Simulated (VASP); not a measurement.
Input of a VASP 6.6.1 run:

File INCAR:

```
ALGO     = Normal         # electronic algorithm
EDIFF    = 1E-7           # SCF threshold, eV
ENCUT    = 520            # plane-wave cutoff, eV
GGA      = PE             # functional
ISIF     = 2              # what is computed and relaxed
ISMEAR   = -1             # smearing method
LASPH    = True           # aspherical terms in the spheres
LCHARG   = True           # write CHGCAR
LELF     = True           # ELF
LREAL    = Auto         
LVHAR    = True         
LWAVE    = False          # write WAVECAR
NBANDS   = 163            # bands
NELECT   = 250.0        
NELM     = 100            # most SCF steps
PREC     = Accurate       # precision mode
SIGMA    = 0.02           # smearing width, eV
```

Contents of KPOINTS:

```
k-points
0
Gamma
  1 1 1
```

The input POSCAR:

```
Si
1.0
   10.8600000000      0.0000000000      0.0000000000
    0.0000000000     10.8600000000      0.0000000000
    0.0000000000      0.0000000000     10.8600000000
Si
63
Direct
    0.4981746777     -0.0007476059      0.0018011971
    0.6255465930      0.1269660221      0.1243832413
    0.7512260589      0.2488947514     -0.0022018416
    0.8729008287      0.3746737569      0.1244681400
    0.7509879374     -0.0020000921      0.2496779006
    0.8808455801      0.1189962247      0.3732627993
    0.0003729282     -0.0003003683     -0.0002168508
    0.1253480663      0.1249451197      0.1245869245
    0.2510670350      0.2503586556      0.0001976059
    0.3745144567      0.3769788214      0.1255069061
    0.5002294659      0.4999058932     -0.0001850829
    0.6229759669      0.6257072744      0.1256504604
    0.7497631676      0.7489132597      0.0003476980
    0.8754113260      0.8745590239      0.1246375691
    0.2395197053      0.0017927256      0.2604995396
    0.3755642726      0.1249748619      0.3744518416
    0.4999620626      0.2503638122      0.2487525783
    0.6260230203      0.3741399632      0.3736617864
    0.7497546961      0.5004425414      0.2489298343
    0.8754157459      0.6247507366      0.3745547882
    0.5001069061     -0.0003372928      0.4995780847
    0.6265665746      0.1234321363      0.6233540516
    0.7549064457      0.2449643646      0.4992689687
    0.8767203499      0.3731023020      0.6232933702
    0.7546517495     -0.0006248619      0.7451915285
    0.8767037753      0.1233854512      0.8731240331
    0.0006611418      0.5014203499      0.0013977901
    0.1240186924      0.6309507366      0.1309398711
    0.2491406077      0.7508883057      0.0022586556
    0.3686012891      0.8761186924      0.1312925414
    0.0017407919      0.2491090239      0.2497899632
    0.1252290055      0.3753010129      0.3748476059
    0.2491533149      0.5022336096      0.2508281768
    0.3686920810      0.6312150092      0.3760450276
    0.4975207182      0.7509345304      0.2508848066
    0.6245842541      0.8748386740      0.3747586556
    0.0958281768     -0.0947423573      0.4049277164
    0.1266827808      0.1181424494      0.6181324125
    0.2504151013      0.2490723757      0.4981463168
    0.3755133517      0.3747230203      0.6270726519
    0.4982837937      0.5017161142      0.4992302026
    0.6255353591      0.6244116943      0.6269279926
    0.7509434622      0.7497732965      0.4979781768
    0.8804001842      0.8731887661      0.6194307551
    0.2504313996     -0.0018825046      0.7489952118
    0.3755385820      0.1270712707      0.8746195212
    0.5020662063      0.2489953039      0.7489200737
    0.6253621547      0.3747697053      0.8747012891
    0.7512523020      0.4978023020      0.7487942910
    0.8729415285      0.6244708103      0.8745822284
   -0.0012027624      0.7605588398      0.2604936464
    0.0003612339      0.4998189687      0.4996293738
    0.1253143646      0.6247216390      0.6247813076
    0.2395217311      0.7605647330      0.5015848987
    0.3755458564      0.8744921731      0.6248162983
    0.0008726519      0.2444023020      0.7443767956
    0.1262304788      0.3737008287      0.8736247698
    0.2509991713      0.5003432781      0.7502836096
    0.3744653775      0.6256124309      0.8769313996
    0.4999109576      0.7488037753      0.7502807551
    0.6258418969      0.8736573665      0.8742448435
    0.0017909761      0.7498689687      0.7490757827
    0.1252500000      0.8749059853      0.8752939227
```

Potentials or basis: VASP PAW PBE potentials, release 64 (Si).

The run is started by

```sh
$ cat potpaw_PBE.64/Si/POTCAR > POTCAR
$ mpirun -np 1 vasp_gam > vasp.out
```

Question: What does it give for the largest force?

Answer: 0.504 eV/Å.

Forces on the atoms (eV/Å):
```
Si   0.002 -0.004 -0.001
Si  -0.004  0.009  0.007
Si  -0.006  0.005  0.010
Si  -0.006  0.001  0.006
Si  -0.008 -0.002  0.000
Si  -0.068  0.071  0.010
Si   0.005  0.000  0.004
Si  -0.001  0.000 -0.002
Si  -0.012  0.004  0.002
Si  -0.001 -0.004 -0.002
Si   0.004 -0.002 -0.003
Si   0.004 -0.003 -0.002
Si  -0.005  0.012  0.002
Si  -0.001 -0.003 -0.004
Si   0.035  0.014 -0.034
Si   0.001  0.001  0.001
Si  -0.004  0.006  0.015
Si  -0.010  0.009 -0.008
Si  -0.004  0.001  0.011
Si  -0.001 -0.003 -0.003
Si  -0.002  0.000 -0.001
Si  -0.015  0.009  0.010
Si  -0.034  0.037  0.018
Si  -0.010  0.017  0.007
Si  -0.034  0.019  0.035
Si  -0.011  0.008  0.017
Si   0.010  0.004  0.004
Si   0.001 -0.008 -0.008
Si   0.003 -0.004 -0.004
Si   0.018 -0.010 -0.019
Si   0.007  0.009  0.000
Si  -0.001  0.003 -0.001
Si   0.004 -0.004 -0.004
Si   0.016 -0.017 -0.008
Si   0.003 -0.002 -0.001
Si  -0.001 -0.001  0.000
Si   0.272 -0.304 -0.297
Si  -0.009  0.073  0.072
Si  -0.003  0.004 -0.008
Si  -0.009  0.001  0.006
Si   0.000  0.000 -0.005
Si  -0.004  0.006  0.009
Si  -0.010 -0.002 -0.002
Si  -0.068  0.012  0.068
Si  -0.003 -0.006  0.005
Si  -0.009  0.006  0.001
Si  -0.010  0.005  0.005
Si  -0.007  0.003  0.004
Si  -0.006  0.010  0.006
Si  -0.007  0.006  0.001
Si  -0.005 -0.017 -0.018
Si   0.004  0.004  0.000
Si   0.000 -0.003  0.002
Si   0.031 -0.028  0.012
Si   0.002  0.000  0.003
Si  -0.018  0.043  0.042
Si   0.006  0.013  0.012
Si  -0.011  0.002  0.004
Si   0.000 -0.003 -0.004
Si  -0.004  0.014  0.005
Si  -0.008 -0.008  0.008
Si   0.005 -0.003  0.011
Si  -0.002 -0.002  0.003
```

Caveat: the k points lie up to 0.58 Å⁻¹ apart; the cell carries a net charge on a neutralising background, which shifts energy and pressure.

Cost: the PBE single point behind this (63 atoms in its input) took 4.2 min (wall time) on one MPI rank of Intel Xeon 6975P-C (Granite Rapids). The host was shared, so the time is rough.
